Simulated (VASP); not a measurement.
Write the native input for VASP 6.6.1 that does the following.

```yaml
Task: single point
Functional: PBE
Potentials_or_basis: VASP PAW PBE potentials, release 64 (Au)
Cutoff: 500 eV
k_mesh: 18 × 18 × 18
Occupations: fermi-dirac, width 0.05 eV
Spin: no spin polarisation
Dipole_correction: no
Further_INCAR_settings: ALGO = Normal; EDIFF = 1e-06; NBANDS = 12
```

The structure of Au lies in POSCAR:

```
Au
1.0
    0.0000000000      2.0789639817      2.0789639817
    2.0789639817      0.0000000000      2.0789639817
    2.0789639817      2.0789639817      0.0000000000
Au
1
Direct
    0.0000000000      0.0000000000      0.0000000000
```

The input as run:

INCAR

```
SYSTEM = Au
ALGO     = Normal         ! electronic algorithm
EDIFF    = 1E-6           ! SCF threshold, eV
ENCUT    = 500            ! plane-wave cutoff, eV
GGA      = PE             ! functional
GGA_COMPAT= .FALSE.      
ISIF     = 2              ! what is computed and relaxed
ISMEAR   = -1             ! smearing method
LASPH    = .TRUE.         ! aspherical terms in the spheres
LCHARG   = .TRUE.         ! write CHGCAR
LELF     = .TRUE.         ! ELF
LREAL    = .FALSE.        ! projectors in reciprocal space
LVHAR    = .TRUE.       
LWAVE    = .FALSE.        ! write WAVECAR
NBANDS   = 12             ! bands
NELM     = 120            ! most SCF steps
PREC     = Accurate       ! precision mode
SIGMA    = 0.05           ! smearing width, eV
```

KPOINTS

```
k-points
0
G
  18 18 18
  0 0 0
```

Potentials or basis: VASP PAW PBE potentials, release 64 (Au).

Run with:

```sh
$ cat potpaw_PBE.64/Au/POTCAR > POTCAR
$ mpirun -np 1 vasp_std > vasp.out
```

Results of the run:

| Quantity | Value |
| --- | --- |
| Pressure | -0.2 GPa |
| Band gap on the k mesh | zero (an odd number of electrons rules out a gap without spin polarisation) |

Caveat: spin-orbit coupling is left out, which moves the levels of the heavy elements.

It took 28 s on 1 thread of Intel Xeon 8481C, on a shared host, peak memory 0.17 GiB.
